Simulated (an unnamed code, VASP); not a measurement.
**Two plane-wave programs on AlCu3**

```
Al Cu
1.0
     0.00000    2.89067    2.89067
     2.89067    0.00000    2.89067
     2.89067    2.89067    0.00000
Al Cu
1 3
Direct
  0.00000 0.00000 0.00000
  0.50000 0.50000 0.50000
  0.22405 0.27595 0.22405
  0.77595 0.72405 0.77595
```

Change from the starting cell: mode 4 (162.5 1/cm) frozen in, largest displacement -0.150 Å.

Alike in both runs: task single point; functional r2SCAN; k mesh 14 × 14 × 14; occupations gaussian, width 0.15 eV; no spin polarisation.

|  | VASP | unnamed code |
| --- | --- | --- |
| version | VASP 6.6.1 | unnamed code |
| potentials or method | VASP PAW PBE potentials, release 64 (Al, Cu) | scalar-relativistic, plane waves, PAW |
| plane-wave cutoff (eV) | 520 | 500 |
| valence electrons in the cell | 36 | 60 |

```csv
,VASP,unnamed code,unnamed code less VASP
gap on the k mesh at the Fermi level (eV),none,none,-
pressure (GPa),2.4,2.1,-0.29
"traceless stress, the component that is largest in VASP (GPa)",0.21,0.21,+0.005
rms of the force components (eV/Å),0.436,0.431,-0.0055
```

VASP's potentials were made for PBE, not for r2SCAN. Atom by atom the forces differ by 0.006 eV/Å (rms over components). A gap of «none» marks a metal or a gap that the smearing closes. With one functional, cell and mesh, what is left measures potentials, basis and numerics. VASP's potentials hold 36 valence electrons a cell and the unnamed code's 60, so a difference there can come from the potentials and not from the codes.

Cost of the runs:

|  | VASP | unnamed code |
| --- | --- | --- |
| wall time | not given | 93 s |
| run on | 1 core | 2 threads |
| processor | Intel Xeon 6975P-C (Granite Rapids) | Intel Xeon at 2.5 GHz (Skylake/Cascade Lake) |
| launch command | `mpirun -np 1 vasp_std > vasp.out` | `dft run input.yaml --threads 2 --pin off --max-ram 5120MiB --backend cpu --events-out ev --progress --plain --runs-dir out` |

Each run was timed once on a shared host, so it is rough. A time includes anything else that the run computed. The unnamed code was a development build.
